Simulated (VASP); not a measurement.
Set up this calculation in VASP 6.6.1, as the native input.

```
Task                   : single point
Functional             : PBE
Potentials or basis    : VASP PAW PBE potentials, release 64 (Bi_d, Mo_sv)
Cutoff                 : 500 eV
k mesh                 : 6 × 6 × 4
Occupations            : gaussian, width 0.1 eV
Spin                   : no spin polarisation
Dipole correction      : no
Further INCAR settings : ALGO = Normal; EDIFF = 1e-06; NBANDS = 29
```

The structure of Bi2Mo lies in POSCAR:

```
Bi2Mo
1.0
    3.8827808962      0.0000000000      0.0000000000
   -1.9413904481      3.3625868935      0.0000000000
    0.0000000000      0.0000000000      4.1923713996
Bi Mo
2 1
Direct
    0.3333333333      0.6666666667      0.5000000000
    0.6666666667      0.3333333333      0.5000000000
    0.0000000000      0.0000000000      0.0000000000
```

One way to write it, as run:

INCAR

```
  PREC = Accurate
  ENCUT = 500
  EDIFF = 1E-6
  ISMEAR = 0
  SIGMA = 0.1
  LREAL = F
  LASPH = T
  NELM = 120
  ALGO = Normal
  ISIF = 2
  LWAVE = F
  LCHARG = F
  GGA = PE
  NBANDS = 29
  GGA_COMPAT = F
```

KPOINTS

```
regular mesh
0
Gamma
  6 6 4
```

Potentials or basis: VASP PAW PBE potentials, release 64 (Bi_d, Mo_sv).

Command:

```sh
$ cat potpaw_PBE.64/Bi_d/POTCAR potpaw_PBE.64/Mo_sv/POTCAR > POTCAR
$ mpirun -np 1 vasp_std > vasp.out
```

Results of the run:

* Pressure: 128.8 GPa
* Band gap on the k mesh: zero (bands 22 and 23 overlap by 1.64 eV)

Caveat: the k points lie up to 0.37 Å⁻¹ apart, too coarse for converged energies and pressures of a metal; spin-orbit coupling is left out, which moves the levels of the heavy elements.

Run time: 28 s on 1 thread of Intel Xeon 8481C, with other jobs on the host, peak memory 0.17 GiB.
